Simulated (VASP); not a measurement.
# Cu (R-3m) in VASP: single point with r2SCAN

Aim: the single point of Cu with r2SCAN.

All numbers are computed with VASP 6.6.1; they aren't measurements. Logs are shortened: lines on timing, memory, paths and dates and some standing lists are left out, and cuts for length are marked.

## Step 1: The cell of the first run

It takes space group R-3m (No. 166, trigonal). Conventional cell: a = 2.007 Å, b = 2.007 Å, c = 9.834 Å, α = 90.00°, β = 90.00°, γ = 120.00°. Within 2.7 Å of Cu (site symmetry -3m) lie 6 Cu at 2.01 Å.

## Step 2: Single point, r2SCAN

Contents of POSCAR:

```
Cu
1.0
    0.9463238008      2.3658095019      2.3658095019
    2.3658095019      0.9463238008      2.3658095019
    2.3658095019      2.3658095019      0.9463238008
Cu
1
Direct
    0.0000000000      0.0000000000      0.0000000000
```

Contents of INCAR.step1:

```
SYSTEM = Cu
PREC = Accurate
ENCUT = 520
ISMEAR = 0
SIGMA = 0.15
LREAL = .FALSE.
LASPH = .TRUE.
NELM = 100
NBANDS = 12
GGA = PE
ALGO = Normal
EDIFF = 1E-4
LWAVE = .TRUE.
LCHARG = .FALSE.
```

Contents of INCAR.step2:

```
SYSTEM = Cu
PREC = Accurate
ENCUT = 520
EDIFF = 1E-7
ISMEAR = 0
SIGMA = 0.15
LREAL = .FALSE.
LASPH = .TRUE.
NELM = 100
ALGO = Normal
ISIF = 2
LWAVE = .FALSE.
LCHARG = .FALSE.
METAGGA = R2SCAN
LMIXTAU = .TRUE.
NBANDS = 12
ISTART = 1
```

Contents of KPOINTS:

```
regular mesh
0
G
  32 32 32
  0 0 0
```

Potentials or basis: VASP PAW PBE potentials, release 64 (Cu).

Started as:

```bash
$ cat potpaw_PBE.64/Cu/POTCAR > POTCAR
$ cp INCAR.step1 INCAR
$ mpirun -np 1 vasp_std > vasp.out
$ cp INCAR.step2 INCAR
$ mpirun -np 1 vasp_std > vasp.out
```

OUTCAR:

```text
SYSTEM = Cu
   PREC = Accurate
   ENCUT = 520
   EDIFF = 1E-7
   ISMEAR = 0
   LREAL = .FALSE.
   LASPH = .TRUE.
   NELM = 100
   ISIF = 2
   METAGGA = R2SCAN
   ISTART = 1

 ion  position               nearest neighbor table
   1  0.000  0.000  0.000-

  LATTYP: Found a trigonal (rhomboedric) cell.
 ALAT       =     3.4770156650
 COS(alpha) =     0.8333333333

  Lattice vectors:

 A1 = (   0.9463238008,   2.3658095019,   2.3658095019)
 A2 = (   2.3658095019,   0.9463238008,   2.3658095019)
 A3 = (   2.3658095019,   2.3658095019,   0.9463238008)

Analysis of symmetry for initial positions (statically):
=====================================================================
 Subroutine PRICEL returns:
 Original cell was already a primitive cell.

 Routine SETGRP: Setting up the symmetry group for a
 trigonal (rhombohedral) supercell.

 Subroutine GETGRP returns: Found 12 space group operations
 (whereof 12 operations were pure point group operations)
 out of a pool of 12 trial point group operations.

The static configuration has the point symmetry D_3d.

Analysis of symmetry for dynamics (positions and initial velocities):
=====================================================================
 Subroutine PRICEL returns:
 Original cell was already a primitive cell.

 Routine SETGRP: Setting up the symmetry group for a
 trigonal (rhombohedral) supercell.

 Subroutine GETGRP returns: Found 12 space group operations
 (whereof 12 operations were pure point group operations)
 out of a pool of 12 trial point group operations.

The dynamic configuration has the point symmetry D_3d.

 Subroutine INISYM returns: Found 12 space group operations
 (whereof 12 operations are pure point group operations),
 and found     1 'primitive' translations

----------------------------------------------------------------------------------------

                                     Primitive cell

  volume of cell :      11.4407

  direct lattice vectors                    reciprocal lattice vectors
     0.946323801  2.365809502  2.365809502    -0.410946960  0.293533543  0.293533543
     2.365809502  0.946323801  2.365809502     0.293533543 -0.410946960  0.293533543
     2.365809502  2.365809502  0.946323801     0.293533543  0.293533543 -0.410946960

  length of vectors
     3.477015665  3.477015665  3.477015665     0.584124375  0.584124375  0.584124375

  position of ions in fractional coordinates (direct lattice)
     0.000000000  0.000000000  0.000000000

  ion indices of the primitive-cell ions
   primitive index   ion index
                 1           1

----------------------------------------------------------------------------------------

 KPOINTS: regular mesh

Automatic generation of k-mesh.
 Grid dimensions read from file:
 generate k-points for:   32   32   32

 Generating k-lattice:

  Cartesian coordinates                     Fractional coordinates (reciprocal lattice)
    -0.012842092  0.009172923  0.009172923     0.031250000  0.000000000  0.000000000
     0.009172923 -0.012842092  0.009172923     0.000000000  0.031250000  0.000000000
     0.009172923  0.009172923 -0.012842092     0.000000000  0.000000000  0.031250000

  Length of vectors
     0.018253887  0.018253887  0.018253887

  Shift w.r.t. Gamma in fractional coordinates (k-lattice)
     0.000000000  0.000000000  0.000000000

 Subroutine IBZKPT returns following result:
 ===========================================

 Found   3009 irreducible k-points:

 Following reciprocal coordinates:
            Coordinates               Weight
  0.000000  0.000000  0.000000      1.000000
  0.031250  0.000000  0.000000      6.000000
  0.062500  0.000000  0.000000      6.000000
  0.093750  0.000000  0.000000      6.000000
  0.125000  0.000000  0.000000      6.000000
  0.156250  0.000000  0.000000      6.000000
[... 16 lines left out ...]
  0.187500  0.031250  0.000000     12.000000
  0.218750  0.031250  0.000000     12.000000
 [... further k-points ...]
   k-points           NKPTS =   3009   k-points in BZ     NKDIM =   3009   number of bands    NBANDS=     12
   number of dos      NEDOS =    301   number of ions     NIONS =      1
   total plane-waves  NPLWV =  21952
   dimension x,y,z NGX =    28 NGY =   28 NGZ =   28
   dimension x,y,z NGXF=    56 NGYF=   56 NGZF=   56
   ions per type =               1
   NGX,Y,Z   is equivalent  to a cutoff of  13.39, 13.39, 13.39 a.u.
   NGXF,Y,Z  is equivalent  to a cutoff of  26.78, 26.78, 26.78 a.u.
 SYSTEM =  Cu
   PREC   = accura    normal or accurate (medium, high low for compatibility)
   ISTART =      1    job   : 0-new  1-cont  2-samecut
   ICHARG =      0    charge: 1-file 2-atom 10-const
   ISPIN  =      1    spin polarized calculation?
   LNONCOLLINEAR =      F non collinear calculations
   LSORBIT =      F    spin-orbit coupling
   LASPH  =      T    aspherical Exc in radial PAW
   ENCUT  =  520.0 eV  38.22 Ry    6.18 a.u.   6.46  6.46  6.46*2*pi/ulx,y,z
   NELM   =    100;   NELMIN=  2; NELMDL=  0     # of ELM steps
   EDIFF  = 0.1E-06   stopping-criterion for ELM
   LREAL  =      F    real-space projection
   EDIFFG = 0.1E-05   stopping-criterion for IOM
   NSW    =      0    number of steps for IOM
   IBRION =     -1    ionic relax: 0-MD 1-quasi-New 2-CG
   NFREE  =      0    steps in history (QN), initial steepest desc. (CG)
   ISIF   =      2    stress and relaxation
   ISYM   =      2    0-nonsym 1-usesym 2-fastsym
   POTIM  = 0.5000    time-step for ionic-motion
   TEBEG  =    0.0;   TEEND  =   0.0 temperature during run
   PSTRESS=    0.0 pullay stress
   NELECT =      11.0000    total number of electrons
   NUPDOWN=      -1.0000    fix difference up-down
   EMIN   =  10.00;   EMAX   =-10.00  energy-range for DOS
   EFERMI =   0.00;   METHOD = LEGACY
   ISMEAR =     0;   SIGMA  =   0.15  broadening in eV -4-tet -1-fermi 0-gaus
   EFERMI_NEDOS =   21; number of points for ismear=-14 and -15
   IALGO  =     38    algorithm
   IMIX   =      4    mixing-type and parameters
     AMIX     =   0.40;   BMIX     =  1.00
     AMIX_MAG =   1.60;   BMIX_MAG =  1.00
  volume/ion in A,a.u.               =      11.44        77.21
  Fermi-wavevector in a.u.,A,eV,Ry     =   1.615802  3.053422 35.522293  2.610815
  Thomas-Fermi vector in A             =   2.710491
   LORBIT       =      0    0 simple, 1 ext, 2 COOP (PROOUT), +10 PAW based schemes
   METAGGA = R2SCAN    functional components
   LHFCALC =     F    Hartree Fock is set to
   AEXX    =    0.0000 exact exchange contribution
   IVDW    =     0    specifies the selected vdW correction
   LEPSILON=     F    determine dielectric tensor
   LRPA    =     F    only Hartree local field effects (RPA)
 non-spin polarized calculation
 Gauss-broadening in eV      SIGMA  =   0.15
  energy-cutoff  :      520.00
  volume of cell :       11.44
 maximum number of plane-waves:       325
 NGX is ok and might be reduce to    28

 number of electron      11.0000004 magnetization

 Free energy of the ion-electron system (eV)
  ---------------------------------------------------
  ext. energy  EPLUGINS =         0.00000000
  ---------------------------------------------------
  free energy    TOTEN  =        -8.29431580 eV

  energy without entropy =       -8.29142119  energy(sigma->0) =       -8.29286850

 E-fermi :   7.8430     XC(G=0): -13.3162

 val. band max:        7.8423805758   @ k =  -0.1250   0.2812   0.0938
 cond. band min:       7.8446584353   @ k =   0.4687   0.0625   0.0625
 fundamental gap:      0.0022778595
 Fermi energy:         7.8430057204

 k-point     1 :       0.0000    0.0000    0.0000
  band No.  band energies     occupation
      1      -2.6277      2.00000
      2       1.9756      2.00000
      3       3.2323      2.00000
      4       3.2323      2.00000
      5       6.0163      2.00000
      6       6.0163      2.00000
      7      11.6307      0.00000
      8      19.1499      0.00000
      9      40.5238      0.00000
     10      49.7959      0.00000
     11      51.8865      0.00000
     12      51.8865      0.00000

 k-point     2 :       0.0312    0.0000    0.0000
  band No.  band energies     occupation
      1      -2.5679      2.00000
      2       2.0015      2.00000
      3       3.2068      2.00000
      4       3.2635      2.00000
      5       5.9339      2.00000
      6       6.0094      2.00000
      7      11.7430      0.00000
      8      19.1886      0.00000
      9      40.4213      0.00000
     10      49.5523      0.00000
     11      50.3228      0.00000
     12      50.9552      0.00000

 k-point     3 :       0.0625    0.0000    0.0000
  band No.  band energies     occupation
      1      -2.3901      2.00000
      2       2.0780      2.00000
      3       3.1334      2.00000
      4       3.3562      2.00000
      5       5.7067      2.00000
      6       5.9889      2.00000
      7      12.0593      0.00000
      8      19.3062      0.00000
      9      40.0817      0.00000
     10      47.8154      0.00000
     11      49.4307      0.00000
     12      49.6996      0.00000
[... 286 lines left out ...]
 k-point    23 :       0.1875    0.0313    0.0000
  band No.  band energies     occupation
      1      -0.9145      2.00000
      2       2.5354      2.00000
      3       2.8336      2.00000
      4       4.1594      2.00000
      5       4.3829      2.00000
      6       5.8163      2.00000
      7      13.9416      0.00000
      8      20.7065      0.00000
      9      35.7610      0.00000
     10      41.1131      0.00000
     11      44.7572      0.00000
     12      45.5326      0.00000

 k-point    24 :       0.2187    0.0313    0.0000
  band No.  band energies     occupation
      1      -0.3946      2.00000
      2       2.5172      2.00000
      3       3.0293      2.00000
      4       4.0250      2.00000
      5       4.4861      2.00000
      6       5.7499      2.00000
      7      14.5951      0.00000
      8      21.3000      0.00000
      9      33.7949      0.00000
     10      39.5034      0.00000
     11      43.5896      0.00000
     12      44.4465      0.00000

 [... further k-points ...]

------------------------ aborting loop because EDIFF is reached ----------------------------------------

  FORCE on cell =-STRESS in cart. coord.  units (eV):
  Direction    XX          YY          ZZ          XY          YZ          ZX
  --------------------------------------------------------------------------------------
  -------------------------------------------------------------------------------------
  Total        8.7273320      8.7273320      8.7273320     -4.5273380     -4.5273380     -4.5273380
  in kB     1222.1908315   1222.1908315   1222.1908315   -634.0163271   -634.0163271   -634.0163271
  external PRESSURE =    1222.1908315 kB  Pullay stress =       0.0000000 kB

 VOLUME and BASIS-vectors are now :
 -----------------------------------------------------------------------------
  energy-cutoff  :      520.00
  volume of cell :       11.44
      direct lattice vectors                 reciprocal lattice vectors
     0.946323801  2.365809502  2.365809502    -0.410946960  0.293533543  0.293533543
     2.365809502  0.946323801  2.365809502     0.293533543 -0.410946960  0.293533543
     2.365809502  2.365809502  0.946323801     0.293533543  0.293533543 -0.410946960

 POSITION                                       TOTAL-FORCE (eV/Angst)
 -----------------------------------------------------------------------------------
      0.00000      0.00000      0.00000         0.000000     -0.000000      0.000000
 -----------------------------------------------------------------------------------
    total drift:                               -0.000000     -0.000000     -0.000000

  FREE ENERGIE OF THE ION-ELECTRON SYSTEM (eV)
  ---------------------------------------------------
  free  energy   TOTEN  =        -8.2943158034 eV

  energy  without entropy=       -8.2914211945  energy(sigma->0) =       -8.29286850
```

It took 57 min on 1 thread of Intel Xeon 6975P-C (Granite Rapids), shared host; peak memory 0.53 GiB.

What came out:

```yaml
Free_energy: -8.2943 eV
Pressure: 122.2 GPa
Band_gap_on_the_k_mesh: zero (an odd number of electrons rules out a gap without spin polarisation)
```

Caveat: the cell stands under pressure; the PAW data sets were made with another functional, which shifts forces and pressure a little.
